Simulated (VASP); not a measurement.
# Zn3SnO3 (P3m1) in VASP: single point with PBE

Aim: the single point of Zn3SnO3 with PBE.

Everything below comes from runs of VASP 6.6.1. Logs are shortened: lines on timing, memory, paths and dates and some standing lists are left out, and cuts for length are marked.

## Step 1: The cell of the first run

Symmetry: P3m1, No. 156, trigonal system. The conventional cell has a = 3.312 Å, b = 3.312 Å, c = 10.873 Å, α = 90.00°, β = 90.00°, γ = 120.00°. Zn (site symmetry 3m) has 4 O at 2.00 to 2.01 Å within 2.7 Å. Within 2.6 Å of Zn (site symmetry 3m) lie 4 O at 2.00 to 2.01 Å. Zn (site symmetry 3m) has 1 O at 2.00 Å within 2.7 Å. Within 3.1 Å of Sn (site symmetry 3m) lie 3 O at 2.29 Å and 3 Zn at 3.04 Å. O (site symmetry 3m) has 1 Zn at 2.00 Å and 3 Sn at 2.29 Å within 2.7 Å. O (site symmetry 3m) has 4 Zn at 2.00 to 2.01 Å within 2.6 Å. Within 2.7 Å of O (site symmetry 3m) lie 4 Zn at 2.00 to 2.01 Å.

## Step 2: Single point, PBE

Contents of INCAR:

```
PREC = Accurate
ENCUT = 600
EDIFF = 1E-6
ISMEAR = 0
SIGMA = 0.2
LREAL = False
LASPH = True
NELM = 120
ALGO = Normal
ISIF = 2
LWAVE = False
LCHARG = False
GGA = PE
NBANDS = 43
GGA_COMPAT = False
```

Contents of KPOINTS:

```
Automatic mesh
0
Gamma
  6 6 2
```

Contents of POSCAR:

```
Zn3SnO3
1.0
    3.3124325349      0.0000000000      0.0000000000
   -1.6562162675      2.8686507236      0.0000000000
    0.0000000000      0.0000000000     10.8729070004
Zn Sn O
3 1 3
Direct
    0.0000000000      0.0000000000      0.4861297300
    0.3333333333      0.6666666667      0.2451358566
    0.0000000000      0.0000000000      0.0032984574
    0.3333333333      0.6666666667      0.7861583280
    0.0000000000      0.0000000000      0.6700733987
    0.3333333333      0.6666666667      0.4287455667
    0.0000000000      0.0000000000      0.1874586625
```

Potentials or basis: VASP PAW PBE potentials, release 64 (Zn, Sn_d, O).

Started as:

```
$ cat potpaw_PBE.64/Zn/POTCAR potpaw_PBE.64/Sn_d/POTCAR potpaw_PBE.64/O/POTCAR > POTCAR
$ mpirun -np 1 vasp_std > vasp.out
```

OUTCAR:

```text
PREC = Accurate
   ENCUT = 600
   EDIFF = 1E-6
   ISMEAR = 0
   LREAL = False
   LASPH = True
   NELM = 120
   ISIF = 2
   GGA = PE

 ion  position               nearest neighbor table
   1  0.000  0.000  0.486-   5 2.00   6 2.01   6 2.01   6 2.01
   2  0.333  0.667  0.245-   6 2.00   7 2.01   7 2.01   7 2.01
   3  0.000  0.000  0.003-   7 2.00   4 3.04   4 3.04   4 3.04
   4  0.333  0.667  0.786-   5 2.29   5 2.29   5 2.29   3 3.04   3 3.04   3 3.04
   5  0.000  0.000  0.670-   1 2.00   4 2.29   4 2.29   4 2.29
   6  0.333  0.667  0.429-   2 2.00   1 2.01   1 2.01   1 2.01
   7  0.000  0.000  0.187-   3 2.00   2 2.01   2 2.01   2 2.01

  LATTYP: Found a hexagonal cell.
 ALAT       =     3.3124325349
 C/A-ratio  =     3.2824538721

  Lattice vectors:

 A1 = (   3.3124325349,   0.0000000000,   0.0000000000)
 A2 = (  -1.6562162675,   2.8686507236,   0.0000000000)
 A3 = (   0.0000000000,   0.0000000000,  10.8729070004)

Analysis of symmetry for initial positions (statically):
=====================================================================
 Subroutine PRICEL returns:
 Original cell was already a primitive cell.

 Routine SETGRP: Setting up the symmetry group for a
 hexagonal supercell.

 Subroutine GETGRP returns: Found  6 space group operations
 (whereof  6 operations were pure point group operations)
 out of a pool of 24 trial point group operations.

The static configuration has the point symmetry C_3v.

Analysis of symmetry for dynamics (positions and initial velocities):
=====================================================================
 Subroutine PRICEL returns:
 Original cell was already a primitive cell.

 Routine SETGRP: Setting up the symmetry group for a
 hexagonal supercell.

 Subroutine GETGRP returns: Found  6 space group operations
 (whereof  6 operations were pure point group operations)
 out of a pool of 24 trial point group operations.

The dynamic configuration has the point symmetry C_3v.

 Subroutine INISYM returns: Found  6 space group operations
 (whereof  6 operations are pure point group operations),
 and found     1 'primitive' translations

----------------------------------------------------------------------------------------

                                     Primitive cell

  volume of cell :     103.3167

  direct lattice vectors                    reciprocal lattice vectors
[... 90 lines left out ...]
   IBRION =     -1    ionic relax: 0-MD 1-quasi-New 2-CG
   NFREE  =      0    steps in history (QN), initial steepest desc. (CG)
   ISIF   =      2    stress and relaxation
   ISYM   =      2    0-nonsym 1-usesym 2-fastsym
   POTIM  = 0.5000    time-step for ionic-motion
   TEBEG  =    0.0;   TEEND  =   0.0 temperature during run
   PSTRESS=    0.0 pullay stress
   NELECT =      68.0000    total number of electrons
   NUPDOWN=      -1.0000    fix difference up-down
   EMIN   =  10.00;   EMAX   =-10.00  energy-range for DOS
   EFERMI =   0.00;   METHOD = LEGACY
   ISMEAR =     0;   SIGMA  =   0.20  broadening in eV -4-tet -1-fermi 0-gaus
   EFERMI_NEDOS =   21; number of points for ismear=-14 and -15
   IALGO  =     38    algorithm
   IMIX   =      4    mixing-type and parameters
     AMIX     =   0.40;   BMIX     =  1.00
     AMIX_MAG =   1.60;   BMIX_MAG =  1.00
  volume/ion in A,a.u.               =      14.76        99.60
  Fermi-wavevector in a.u.,A,eV,Ry     =   1.424036  2.691038 27.590967  2.027879
  Thomas-Fermi vector in A             =   2.544570
   LORBIT       =      0    0 simple, 1 ext, 2 COOP (PROOUT), +10 PAW based schemes
   GGA     = PE    functional components
   LHFCALC =     F    Hartree Fock is set to
   AEXX    =    0.0000 exact exchange contribution
   IVDW    =     0    specifies the selected vdW correction
   LEPSILON=     F    determine dielectric tensor
   LRPA    =     F    only Hartree local field effects (RPA)
 non-spin polarized calculation
 Gauss-broadening in eV      SIGMA  =   0.20
  energy-cutoff  :      600.00
  volume of cell :      103.32
 maximum number of plane-waves:      3523
 NGX is ok and might be reduce to    28

 number of electron      67.9999996 magnetization

 Free energy of the ion-electron system (eV)
  ---------------------------------------------------
  ext. energy  EPLUGINS =         0.00000000
  ---------------------------------------------------
  free energy    TOTEN  =       -29.29049501 eV

  energy without entropy =      -29.26328275  energy(sigma->0) =      -29.27688888

 E-fermi :   3.7864     XC(G=0): -10.5295

 val. band max:        3.7507880649   @ k =   0.0000   0.0000   0.0000
 cond. band min:       4.4086382725   @ k =   0.3333   0.0000   0.0000
 fundamental gap:      0.6578502076
 Fermi energy:         3.7864296646

 k-point     1 :       0.0000    0.0000    0.0000
  band No.  band energies     occupation
      1     -17.9234      2.00000
      2     -17.9234      2.00000
      3     -17.8926      2.00000
      4     -17.7712      2.00000
      5     -17.7712      2.00000
      6     -15.4530      2.00000
[... 633 lines left out ...]
     42      10.4010      0.00000
     43      10.5308      0.00000

------------------------ aborting loop because EDIFF is reached ----------------------------------------

  FORCE on cell =-STRESS in cart. coord.  units (eV):
  Direction    XX          YY          ZZ          XY          YZ          ZX
  --------------------------------------------------------------------------------------
  -------------------------------------------------------------------------------------
  Total        0.3305411      0.3305411      0.4813011     -0.0000000      0.0000000      0.0000000
  in kB        5.1258470      5.1258470      7.4637497     -0.0000000      0.0000000      0.0000000
  external PRESSURE =       5.9051479 kB  Pullay stress =       0.0000000 kB

 VOLUME and BASIS-vectors are now :
 -----------------------------------------------------------------------------
  energy-cutoff  :      600.00
  volume of cell :      103.32
      direct lattice vectors                 reciprocal lattice vectors
     3.312432535  0.000000000  0.000000000     0.301892941  0.174297971  0.000000000
    -1.656216268  2.868650724  0.000000000     0.000000000  0.348595942  0.000000000
     0.000000000  0.000000000 10.872907000     0.000000000  0.000000000  0.091971724

 POSITION                                       TOTAL-FORCE (eV/Angst)
 -----------------------------------------------------------------------------------
      0.00000      0.00000      5.28564         0.000000      0.000000     -0.023826
     -0.00000      1.91243      2.66534         0.000000      0.000000     -0.030404
      0.00000      0.00000      0.03586         0.000000     -0.000000     -0.069147
     -0.00000      1.91243      8.54783        -0.000000     -0.000000      0.036380
      0.00000      0.00000      7.28565        -0.000000      0.000000      0.028882
     -0.00000      1.91243      4.66171         0.000000      0.000000      0.028623
      0.00000      0.00000      2.03822        -0.000000      0.000000      0.029493
 -----------------------------------------------------------------------------------
    total drift:                                0.000001     -0.000001      0.000337

  FREE ENERGIE OF THE ION-ELECTRON SYSTEM (eV)
  ---------------------------------------------------
  free  energy   TOTEN  =       -29.2904950096 eV

  energy  without entropy=      -29.2632827536  energy(sigma->0) =      -29.27688888
```

OSZICAR:

```text
N       E                     dE             d eps       ncg     rms          rms(c)
DAV:   1     0.761666367886E+03    0.76167E+03   -0.35919E+04  1223   0.260E+03
DAV:   2     0.101808320791E+03   -0.65986E+03   -0.62641E+03  1220   0.606E+02
DAV:   3    -0.258434800518E+02   -0.12765E+03   -0.12428E+03  1284   0.223E+02
DAV:   4    -0.345508366513E+02   -0.87074E+01   -0.86162E+01  1437   0.601E+01
DAV:   5    -0.347064720421E+02   -0.15564E+00   -0.15539E+00  1373   0.860E+00    0.165E+01
DAV:   6    -0.291805151716E+02    0.55260E+01   -0.20855E+01  2132   0.717E+01    0.925E+00
DAV:   7    -0.293443762228E+02   -0.16386E+00   -0.55495E+00  1290   0.182E+01    0.597E+00
DAV:   8    -0.293210949449E+02    0.23281E-01   -0.10846E+00  1700   0.128E+01    0.236E+00
DAV:   9    -0.292966817924E+02    0.24413E-01   -0.18900E-01  1756   0.583E+00    0.768E-01
DAV:  10    -0.292896696921E+02    0.70121E-02   -0.62939E-02  1642   0.208E+00    0.240E-01
DAV:  11    -0.292905492644E+02   -0.87957E-03   -0.12023E-02  1280   0.742E-01    0.171E-01
DAV:  12    -0.292904428729E+02    0.10639E-03   -0.12789E-03  1602   0.622E-01    0.969E-02
DAV:  13    -0.292905859376E+02   -0.14306E-03   -0.81972E-04  1339   0.231E-01    0.721E-02
DAV:  14    -0.292905012357E+02    0.84702E-04   -0.19041E-04  1508   0.175E-01    0.340E-02
DAV:  15    -0.292904940819E+02    0.71537E-05   -0.85483E-05  1623   0.939E-02    0.947E-03
DAV:  16    -0.292904948002E+02   -0.71821E-06   -0.16977E-05  1466   0.620E-02    0.375E-03
DAV:  17    -0.292904950096E+02   -0.20941E-06   -0.20141E-06   922   0.158E-02
   1 F= -.29290495E+02 E0= -.29276889E+02  d E =-.272123E-01
```

stdout:

```text
POSCAR found type information on POSCAR ZnSnO
 POSCAR found :  3 types and       7 ions
 scaLAPACK will be used
 LDA part: xc-table for (Slater+PW92), standard interpolation
 POSCAR, INCAR and KPOINTS ok, starting setup
 FFT: planning ... GRIDC
 FFT: planning ... GRID_SOFT
 FFT: planning ... GRID
 WAVECAR not read
 entering main loop
```

It took 3.5 min on 1 thread of Intel Xeon (Emerald Rapids), shared host; peak memory 0.28 GiB.

What came out:

```yaml
Free_energy: -29.2905 eV
Pressure: 0.6 GPa
Largest_force: 0.069 eV/Å
Band_gap_on_the_k_mesh: zero (bands 34 and 35 overlap by 0.11 eV)
```

Forces in eV/Å, atoms in the order of the input:
```
Zn   0.000  0.000 -0.024
Zn   0.000  0.000 -0.030
Zn   0.000  0.000 -0.069
Sn   0.000  0.000  0.036
O    0.000  0.000  0.029
O    0.000  0.000  0.029
O    0.000  0.000  0.029
```

Caveat: the k points lie up to 0.37 Å⁻¹ apart; semilocal functionals underestimate gaps, and a narrow one can read as zero; spin-orbit coupling is left out, which moves the levels of the heavy elements.

The gap in the log of VASP goes by the Fermi energy; the results here count the filled bands.